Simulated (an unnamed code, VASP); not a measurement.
**Two plane-wave programs on MnPt2**

```
CELL_PARAMETERS angstrom
2.79749 0.00000 0.00000
0.00000 2.79749 0.00000
0.00000 0.00000 6.28506
ATOMIC_POSITIONS crystal
Mn 0.50000 0.50000 0.36484
Pt 0.00000 0.00000 0.08518
Pt 0.50000 0.50000 0.75333
```

Alike in both runs: functional PBE; k mesh 6 × 6 × 4; occupations gaussian, width 0.1 eV; collinear spin.

The unnamed code relaxed the structure, and its values are those at the end. VASP's run is a single point on that final structure, the one shown.

|  | VASP | unnamed code |
| --- | --- | --- |
| version | VASP 6.6.1 | unnamed code |
| potentials or method | VASP PAW PBE potentials, release 64 (Mn_pv, Pt) | scalar-relativistic, plane waves, PAW |
| plane-wave cutoff (eV) | 520 | 420 |
| valence electrons in the cell | 33 | 51 |

VASP gave:

```
gap on the k mesh at the Fermi level (eV)                     : none
pressure (GPa)                                                : -0.1
rms of the force components (eV/Å)                            : 0.013
net moment per atom (μB)                                      : 1.45
size of the moment on the site where the two differ most (μB) : 3.79
```

Task: What did the unnamed code give for the same quantities?

Result: gap on the k mesh at the Fermi level (eV): none; pressure (GPa): 0.1; rms of the force components (eV/Å): 0.004; net moment per atom (μB): 1.45; size of the moment on the site where the two differ most (μB): 3.66.

Site moments also hang on the region over which each program counts them. A gap of «none» marks a metal or a gap that the smearing closes. The functional is the same, so the differences come from potentials, cutoffs and numerics. VASP's potentials hold 33 valence electrons a cell and the unnamed code's 51, so a difference there can come from the potentials and not from the codes. The unnamed code's warnings: cell relax basis refresh.

The k mesh is coarse, so the values compare programs but aren't converged. Spin-orbit coupling is off throughout.

Run times:

|  | unnamed code | VASP |
| --- | --- | --- |
| wall time | 150 s | not given |
| run on | 1 thread | 1 core |
| processor | Intel Xeon Platinum 8488C (Sapphire Rapids) | AMD EPYC 9R45 (Zen 5) |
| launch command | `dft run input.yaml --threads 1 --pin off --max-ram 2560MiB --backend cpu --events-out ev --progress --plain --runs-dir out` | `mpirun -np 1 vasp_std > vasp.out` |

Each run was timed once on a host shared with other jobs, which can slow it. The unnamed code's time covers its whole relaxation, of 20 steps. The unnamed code was a development build.
